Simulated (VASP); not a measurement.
Here is a VASP 6.6.1 calculation.

The input INCAR:

```
SYSTEM = GaN
PREC = Accurate ; ENCUT = 1330
EDIFF = 1E-6 ; ISMEAR = 0
SIGMA = 0.03 ; LREAL = .FALSE.
LASPH = .TRUE. ; NELM = 120
ALGO = Normal ; ISIF = 2
LWAVE = .FALSE. ; LCHARG = .FALSE.
NBANDS = 16 ; GGA_COMPAT = .FALSE.
```

File KPOINTS:

```
Automatic mesh
0
G
  14 14 14
  0 0 0
```

Contents of POSCAR:

```
GaN
1.0
    0.0000000000      2.0711779500      2.1032064750
    2.0711779500      0.0000000000      2.1032064750
    2.0711779500      2.0711779500      0.0000000000
Ga N
1 1
Direct
    0.0000000000      0.0000000000      0.0000000000
    0.5000000000      0.5000000000      0.5000000000
```

Potentials or basis: VASP PAW LDA potentials, release 64 (Ga_d, N_h).

Run with:

```sh
$ cat potpaw_LDA.64/Ga_d/POTCAR potpaw_LDA.64/N_h/POTCAR > POTCAR
$ mpirun -np 1 vasp_std > vasp.out
```

(1) What does it give for the band gap on the k mesh?

(2) Estimate the pressure.

Answers

(1) 0.63 eV (least direct gap 3.33 eV).

(2) 4.7 GPa.

Caveat: the cell differs from its parent crystal (strain -0.030 along x and y, -0.015 along z); the cell stands under pressure; semilocal functionals underestimate gaps, and a narrow one can read as zero.

Run time: the LDA single point behind this (2 atoms in its input) took 4.1 min of wall time on one MPI rank of AMD EPYC 7R13 (Zen 3). The host was shared, so the time is rough.
